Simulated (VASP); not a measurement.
# CoO4F (P2/m) in VASP: single point with r2SCAN+U

Aim: the single point of CoO4F with r2SCAN+U.

All numbers are computed with VASP 6.6.1; they aren't measurements. Logs are shortened: lines on timing, memory, paths and dates and some standing lists are left out, and cuts for length are marked.

## (1) The cell of the first run

It takes space group P2/m (No. 10, monoclinic). The conventional cell has a = 3.664 Å, b = 2.392 Å, c = 3.853 Å, α = 90.00°, β = 92.60°, γ = 90.00°. Co (site symmetry 2/m) has 6 O at 1.64 to 1.67 Å within 2.2 Å. F (site symmetry 2/m) has 6 O at 1.52 to 1.61 Å within 2.0 Å. O (site symmetry m) has 2 F at 1.52 Å and 1 Co at 1.67 Å and 1 O at 1.87 Å within 2.0 Å. O (site symmetry m) has 1 F at 1.61 Å and 2 Co at 1.64 Å and 12 O at 2.17 to 2.41 Å within 2.5 Å.

## (2) Single point, r2SCAN+U

POSCAR

```
CoO4F
1.0
    3.6638544500      0.0000000000      0.0000000000
    0.0000000000      2.3922926100      0.0000000000
    0.1747823100      0.0000000000      3.8489093900
Co F O
1 1 4
Direct
    0.0000000000      0.0000000000      0.0000000000
    0.5000000000      0.5000000000      0.5000000000
    0.6900000000      0.0000000000      0.3300000000
    0.3100000000      0.0000000000      0.6700000000
    0.7740000000      0.5000000000      0.8140000000
    0.2260000000      0.5000000000      0.1860000000
```

INCAR.step1

```
SYSTEM = CoO4F
PREC     = Accurate       ! precision mode
ENCUT    = 770            ! plane-wave cutoff, eV
ISMEAR   = -1             ! smearing method
SIGMA    = 0.1            ! smearing width, eV
LREAL    = .FALSE.        ! projectors in reciprocal space
LASPH    = .TRUE.         ! aspherical terms in the spheres
NELM     = 200            ! most SCF steps
LMAXMIX  = 4              ! l up to which the mixer works
LDAU     = .TRUE.         ! DFT+U
LDAUTYPE = 2            
LDAUL    = 2 -1 -1        ! shell
LDAUU    = 4 0 0          ! U, eV
LDAUJ    = 0 0 0        
NBANDS   = 33             ! bands
GGA      = PE             ! functional
ALGO     = Normal         ! electronic algorithm
EDIFF    = 1E-5           ! SCF threshold, eV
LWAVE    = .TRUE.         ! write WAVECAR
LCHARG   = .FALSE.        ! write CHGCAR
GGA_COMPAT= .FALSE.
```

INCAR.step2

```
SYSTEM = CoO4F
PREC     = Accurate       ! precision mode
ENCUT    = 770            ! plane-wave cutoff, eV
EDIFF    = 1E-6           ! SCF threshold, eV
ISMEAR   = -1             ! smearing method
SIGMA    = 0.1            ! smearing width, eV
LREAL    = .FALSE.        ! projectors in reciprocal space
LASPH    = .TRUE.         ! aspherical terms in the spheres
NELM     = 200            ! most SCF steps
ALGO     = Normal         ! electronic algorithm
ISIF     = 2              ! what is computed and relaxed
LWAVE    = .FALSE.        ! write WAVECAR
LCHARG   = .FALSE.        ! write CHGCAR
LMAXMIX  = 4              ! l up to which the mixer works
LDAU     = .TRUE.         ! DFT+U
LDAUTYPE = 2            
LDAUL    = 2 -1 -1        ! shell
LDAUU    = 4 0 0          ! U, eV
LDAUJ    = 0 0 0        
LDAUPRINT= 1            
METAGGA  = R2SCAN         ! meta-GGA
LMIXTAU  = .TRUE.       
NBANDS   = 33             ! bands
ISTART   = 1            
GGA_COMPAT= .FALSE.
```

KPOINTS

```
Automatic mesh
0
G
  5 7 5
  0 0 0
```

Potentials or basis: VASP PAW PBE potentials, release 64 (Co_sv, F, O).

Launch:

```sh
cat potpaw_PBE.64/Co_sv/POTCAR potpaw_PBE.64/F/POTCAR potpaw_PBE.64/O/POTCAR > POTCAR
cp INCAR.step1 INCAR
mpirun -np 1 vasp_std > vasp.out
cp INCAR.step2 INCAR
mpirun -np 1 vasp_std > vasp.out
```

OUTCAR:

```text
SYSTEM = CoO4F
   PREC = Accurate
   ENCUT = 770
   EDIFF = 1E-6
   ISMEAR = -1
   LREAL = .FALSE.
   LASPH = .TRUE.
   NELM = 200
   ISIF = 2
   METAGGA = R2SCAN
   ISTART = 1

 ion  position               nearest neighbor table
   1  0.000  0.000  0.000-   5 1.64   6 1.64   5 1.64   6 1.64   3 1.67   4 1.67
   2  0.500  0.500  0.500-   3 1.52   4 1.52   3 1.52   4 1.52   5 1.61   6 1.61
   3  0.690  0.000  0.330-   2 1.52   2 1.52   1 1.67   4 1.87
   4  0.310  0.000  0.670-   2 1.52   2 1.52   1 1.67   3 1.87
   5  0.774  0.500  0.814-   2 1.61   1 1.64   1 1.64
   6  0.226  0.500  0.186-   2 1.61   1 1.64   1 1.64

  LATTYP: Found a simple monoclinic cell.
 ALAT       =     3.6638544500
 B/A-ratio  =     0.6529442265
 C/A-ratio  =     1.0515908606
 COS(beta)  =    -0.0453641167

  Lattice vectors:

 A1 = (   3.6638544500,   0.0000000000,   0.0000000000)
 A2 = (   0.0000000000,  -2.3922926100,   0.0000000000)
 A3 = (  -0.1747823100,   0.0000000000,  -3.8489093900)

Analysis of symmetry for initial positions (statically):
=====================================================================
 Subroutine PRICEL returns:
 Original cell was already a primitive cell.

 Routine SETGRP: Setting up the symmetry group for a
 simple monoclinic supercell.

 Subroutine GETGRP returns: Found  4 space group operations
 (whereof  4 operations were pure point group operations)
 out of a pool of  4 trial point group operations.

The static configuration has the point symmetry C_2h.

Analysis of symmetry for dynamics (positions and initial velocities):
=====================================================================
 Subroutine PRICEL returns:
 Original cell was already a primitive cell.

 Routine SETGRP: Setting up the symmetry group for a
 simple monoclinic supercell.

 Subroutine GETGRP returns: Found  4 space group operations
 (whereof  4 operations were pure point group operations)
 out of a pool of  4 trial point group operations.

The dynamic configuration has the point symmetry C_2h.

 Subroutine INISYM returns: Found  4 space group operations
 (whereof  4 operations are pure point group operations),
 and found     1 'primitive' translations

----------------------------------------------------------------------------------------

                                     Primitive cell

  volume of cell :      33.7357

  direct lattice vectors                    reciprocal lattice vectors
     3.663854450  0.000000000  0.000000000     0.272936606  0.000000000 -0.012394288
     0.000000000  2.392292610  0.000000000     0.000000000  0.418009066  0.000000000
     0.174782310  0.000000000  3.848909390     0.000000000  0.000000000  0.259813859

  length of vectors
     3.663854450  2.392292610  3.852875854     0.273217879  0.418009066  0.259813859

  position of ions in fractional coordinates (direct lattice)
     0.000000000  0.000000000  0.000000000
     0.500000000  0.500000000  0.500000000
     0.690000000  0.000000000  0.330000000
     0.310000000  0.000000000  0.670000000
     0.774000000  0.500000000  0.814000000
     0.226000000  0.500000000  0.186000000

  ion indices of the primitive-cell ions
   primitive index   ion index
                 1           1
                 2           2
                 3           3
                 4           4
                 5           5
                 6           6

----------------------------------------------------------------------------------------

 KPOINTS: Automatic mesh

Automatic generation of k-mesh.
[... 55 lines left out ...]
   NGXF,Y,Z  is equivalent  to a cutoff of  32.67, 33.36, 31.07 a.u.
 SYSTEM =  CoO4F
   PREC   = accura    normal or accurate (medium, high low for compatibility)
   ISTART =      1    job   : 0-new  1-cont  2-samecut
   ICHARG =      0    charge: 1-file 2-atom 10-const
   ISPIN  =      1    spin polarized calculation?
   LNONCOLLINEAR =      F non collinear calculations
   LSORBIT =      F    spin-orbit coupling
   LASPH  =      T    aspherical Exc in radial PAW
   ENCUT  =  770.0 eV  56.59 Ry    7.52 a.u.   8.29  5.41  8.72*2*pi/ulx,y,z
   NELM   =    200;   NELMIN=  2; NELMDL=  0     # of ELM steps
   EDIFF  = 0.1E-05   stopping-criterion for ELM
   LREAL  =      F    real-space projection
   EDIFFG = 0.1E-04   stopping-criterion for IOM
   NSW    =      0    number of steps for IOM
   IBRION =     -1    ionic relax: 0-MD 1-quasi-New 2-CG
   NFREE  =      0    steps in history (QN), initial steepest desc. (CG)
   ISIF   =      2    stress and relaxation
   ISYM   =      2    0-nonsym 1-usesym 2-fastsym
   POTIM  = 0.5000    time-step for ionic-motion
   TEBEG  =    0.0;   TEEND  =   0.0 temperature during run
   PSTRESS=    0.0 pullay stress
   NELECT =      48.0000    total number of electrons
   NUPDOWN=      -1.0000    fix difference up-down
   EMIN   =  10.00;   EMAX   =-10.00  energy-range for DOS
   EFERMI =   0.00;   METHOD = LEGACY
   ISMEAR =    -1;   SIGMA  =   0.10  broadening in eV -4-tet -1-fermi 0-gaus
   EFERMI_NEDOS =   21; number of points for ismear=-14 and -15
   IALGO  =     38    algorithm
   IMIX   =      4    mixing-type and parameters
     AMIX     =   0.40;   BMIX     =  1.00
     AMIX_MAG =   1.60;   BMIX_MAG =  1.00
  volume/ion in A,a.u.               =       5.62        37.94
  Fermi-wavevector in a.u.,A,eV,Ry     =   1.841303  3.479557 46.129130  3.390395
  Thomas-Fermi vector in A             =   2.893453
   LORBIT       =      0    0 simple, 1 ext, 2 COOP (PROOUT), +10 PAW based schemes
 LDA+U is selected, type is set to LDAUTYPE =  2
   angular momentum for each species LDAUL =     2   -1   -1
   U (eV)           for each species LDAUU =   4.0  0.0  0.0
   J (eV)           for each species LDAUJ =   0.0  0.0  0.0
   METAGGA = R2SCAN    functional components
   LHFCALC =     F    Hartree Fock is set to
   AEXX    =    0.0000 exact exchange contribution
   IVDW    =     0    specifies the selected vdW correction
   LEPSILON=     F    determine dielectric tensor
   LRPA    =     F    only Hartree local field effects (RPA)
 non-spin polarized calculation
  energy-cutoff  :      770.00
  volume of cell :       33.74
 maximum number of plane-waves:      1659
 NGX is ok and might be reduce to    36
   NGX = 17   NGY = 11   NGZ = 17

atom =   1  type =  1  l = 2

 onsite density matrix

spin component  1

  0.6348 -0.1752  0.0000  0.0000  0.0000
 -0.1752  0.6764  0.0000  0.0000  0.0000
  0.0000  0.0000  0.8181  0.0969 -0.0486
  0.0000  0.0000  0.0969  0.5308  0.1057
  0.0000  0.0000 -0.0486  0.1057  0.8231

spin component  2

  0.6348 -0.1752  0.0000  0.0000  0.0000
 -0.1752  0.6764  0.0000  0.0000  0.0000
  0.0000  0.0000  0.8181  0.0969 -0.0486
  0.0000  0.0000  0.0969  0.5308  0.1057
  0.0000  0.0000 -0.0486  0.1057  0.8231

 occupancies and eigenvectors

  o =  0.4641  v =  0.0000  0.0000 -0.2903  0.9066 -0.3063  0.0000  0.0000  0.0000  0.0000  0.0000      0.0000  0.0000  0.0000  0.0000  0.0000  0.0000  0.0000  0.0000  0.0000  0.0000
  o =  0.4641  v =  0.0000  0.0000  0.0000  0.0000  0.0000  0.0000  0.0000 -0.2903  0.9066 -0.3063      0.0000  0.0000  0.0000  0.0000  0.0000  0.0000  0.0000  0.0000  0.0000  0.0000
  o =  0.4792  v =  0.0000  0.0000  0.0000  0.0000  0.0000 -0.7477 -0.6640  0.0000  0.0000  0.0000      0.0000  0.0000  0.0000  0.0000  0.0000  0.0000  0.0000  0.0000  0.0000  0.0000
  o =  0.4792  v = -0.7477 -0.6640  0.0000  0.0000  0.0000  0.0000  0.0000  0.0000  0.0000  0.0000      0.0000  0.0000  0.0000  0.0000  0.0000  0.0000  0.0000  0.0000  0.0000  0.0000
  o =  0.8320  v = -0.6640  0.7477  0.0000  0.0000  0.0000  0.0000  0.0000  0.0000  0.0000  0.0000      0.0000  0.0000  0.0000  0.0000  0.0000  0.0000  0.0000  0.0000  0.0000  0.0000
  o =  0.8320  v =  0.0000  0.0000  0.0000  0.0000  0.0000 -0.6640  0.7477  0.0000  0.0000  0.0000      0.0000  0.0000  0.0000  0.0000  0.0000  0.0000  0.0000  0.0000  0.0000  0.0000
  o =  0.8379  v =  0.0000  0.0000  0.7425  0.4153  0.5255  0.0000  0.0000  0.0000  0.0000  0.0000      0.0000  0.0000  0.0000  0.0000  0.0000  0.0000  0.0000  0.0000  0.0000  0.0000
  o =  0.8379  v =  0.0000  0.0000  0.0000  0.0000  0.0000  0.0000  0.0000  0.7425  0.4153  0.5255      0.0000  0.0000  0.0000  0.0000  0.0000  0.0000  0.0000  0.0000  0.0000  0.0000
  o =  0.8700  v =  0.0000  0.0000  0.0000  0.0000  0.0000  0.0000  0.0000 -0.6037  0.0748  0.7937      0.0000  0.0000  0.0000  0.0000  0.0000  0.0000  0.0000  0.0000  0.0000  0.0000
  o =  0.8700  v =  0.0000  0.0000 -0.6037  0.0748  0.7937  0.0000  0.0000  0.0000  0.0000  0.0000      0.0000  0.0000  0.0000  0.0000  0.0000  0.0000  0.0000  0.0000  0.0000  0.0000

 number of electron      48.0000013 magnetization

 Free energy of the ion-electron system (eV)
  ---------------------------------------------------
  ext. energy  EPLUGINS =         0.00000000
  ---------------------------------------------------
  free energy    TOTEN  =       -19.76611615 eV

  energy without entropy =      -19.66668142  energy(sigma->0) =      -19.71639878

 E-fermi :  10.2268     XC(G=0): -15.5030

 val. band max:       10.1919391870   @ k =  -0.2000   0.1429   0.4000
 cond. band min:      10.2298161486   @ k =   0.2000   0.0000   0.4000
 fundamental gap:      0.0378769617
 Fermi energy:        10.2267970870

 k-point     1 :       0.0000    0.0000    0.0000
  band No.  band energies     occupation
      1     -89.3692      2.00000
      2     -51.3529      2.00000
      3     -51.2889      2.00000
      4     -51.2847      2.00000
      5     -24.0966      2.00000
      6     -11.9351      2.00000
[... 853 lines left out ...]
     32      30.1415      0.00000
     33      30.2065      0.00000

 [... further k-points ...]

------------------------ aborting loop because EDIFF is reached ----------------------------------------

  FORCE on cell =-STRESS in cart. coord.  units (eV):
  Direction    XX          YY          ZZ          XY          YZ          ZX
  --------------------------------------------------------------------------------------
  -------------------------------------------------------------------------------------
  Total       46.9298273     63.1521284     48.1996141      0.0000000      0.0000000      2.4654438
  in kB     2228.7909700   2999.2203625   2289.0956759      0.0000000      0.0000000    117.0888369
  external PRESSURE =    2505.7023361 kB  Pullay stress =       0.0000000 kB

 VOLUME and BASIS-vectors are now :
 -----------------------------------------------------------------------------
  energy-cutoff  :      770.00
  volume of cell :       33.74
      direct lattice vectors                 reciprocal lattice vectors
     3.663854450  0.000000000  0.000000000     0.272936606  0.000000000 -0.012394288
     0.000000000  2.392292610  0.000000000     0.000000000  0.418009066  0.000000000
     0.174782310  0.000000000  3.848909390     0.000000000  0.000000000  0.259813859

 POSITION                                       TOTAL-FORCE (eV/Angst)
 -----------------------------------------------------------------------------------
      0.00000      0.00000      0.00000         0.000000     -0.000000      0.000000
      1.91932      1.19615      1.92445        -0.000000     -0.000000      0.000000
      2.58574      0.00000      1.27014         5.850016     -0.000000     -4.381536
      1.25290      0.00000      2.57877        -5.850016     -0.000000      4.381536
      2.97810      1.19615      3.13301         0.828716      0.000000      2.183318
      0.86054      1.19615      0.71590        -0.828716     -0.000000     -2.183318
 -----------------------------------------------------------------------------------
    total drift:                               -0.000000      0.000000     -0.000000

  FREE ENERGIE OF THE ION-ELECTRON SYSTEM (eV)
  ---------------------------------------------------
  free  energy   TOTEN  =       -19.7661161517 eV

  energy  without entropy=      -19.6666814152  energy(sigma->0) =      -19.71639878
```

Run time: 12 min. Hardware: 1 thread of AMD EPYC 7R43 (Zen 3), shared host; peak memory 0.2 GiB.

Results:

```yaml
Free_energy: -19.7661 eV
Pressure: 250.6 GPa
Largest_force: 7.309 eV/Å
Band_gap_on_the_k_mesh: zero (bands 24 and 25 overlap by 1.04 eV)
```

Forces in eV/Å, atoms in the order of the input:
```
Co   0.000  0.000  0.000
F    0.000  0.000  0.000
O    5.850  0.000 -4.382
O   -5.850  0.000  4.382
O    0.829  0.000  2.183
O   -0.829  0.000 -2.183
```

Eigenvalues of the final occupation matrices:
```csv
site,spin,trace,eigenvalues
site 1 d,1,3.48,0.46 0.48 0.83 0.84 0.87
site 1 d,2,3.48,0.46 0.48 0.83 0.84 0.87
```

Caveat: the k points lie up to 0.38 Å⁻¹ apart, too coarse for converged energies and pressures of a metal; the PAW data sets were made with another functional, which shifts forces and pressure a little; the run has no spin polarisation; U without spin polarisation on a metal has little footing.

The gap in the log of VASP goes by the Fermi energy; the results here count the filled bands.